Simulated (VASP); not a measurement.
A run of VASP 6.6.1 is set up as follows.

File INCAR:

```
ALGO = Normal
EDIFF = 1E-6
ENCUT = 1340
GGA = PE
GGA_COMPAT = False
ISIF = 2
ISMEAR = 0
LASPH = True
LCHARG = False
LREAL = False
LWAVE = False
NBANDS = 28
NELM = 120
PREC = Accurate
SIGMA = 0.05
```

The input KPOINTS:

```
k-points
0
Gamma
  6 6 6
```

POSCAR

```
BaTiO3
1.0
    2.8630706910      1.6529946342      2.3563003940
   -2.8630706910      1.6529946342      2.3563003940
    0.0000000000     -3.3059892684      2.3563003940
Ba Ti O
1 1 3
Direct
   -0.0162651848     -0.0162651848     -0.0162651848
    0.5191875227      0.5191875227      0.5191875227
    0.4883938465      0.4883938465      0.9777702638
    0.4883938465      0.9777702638      0.4883938465
    0.9777702638      0.4883938465      0.4883938465
```

Potentials or basis: VASP PAW PBE potentials, release 64 (Ba_sv, Ti_sv, O_h).

Launch:

```sh
$ cat potpaw_PBE.64/Ba_sv/POTCAR potpaw_PBE.64/Ti_sv/POTCAR potpaw_PBE.64/O_h/POTCAR > POTCAR
$ mpirun -np 1 vasp_std > vasp.out
```

Question: Predict the pressure.

Answer: 1.5 GPa.

Question: Predict the band gap on the k mesh.

Answer: 2.56 eV (least direct gap 3.09 eV).

Question: Predict the largest force.

Answer: 0.784 eV/Å.

Forces in eV/Å, atoms in the order of the input:
```
Ba   0.000  0.000  0.784
Ti   0.000  0.000 -0.553
O    0.000  0.011 -0.077
O    0.009 -0.005 -0.077
O   -0.009 -0.005 -0.077
```

Caveat: the cell differs from its parent crystal (all Ba atoms moved +0.150 Å, as atom 1 towards its neighbour atom 2 (Ti) at 3.434 Å); spin-orbit coupling is left out, which moves the levels of the heavy elements. A k mesh can miss the band edges.

Time and hardware: the PBE single point behind this (5 atoms in its input) took 4 min (wall time) on one MPI rank of Intel Xeon Platinum 8259CL (Skylake/Cascade Lake). The host was shared with other jobs.
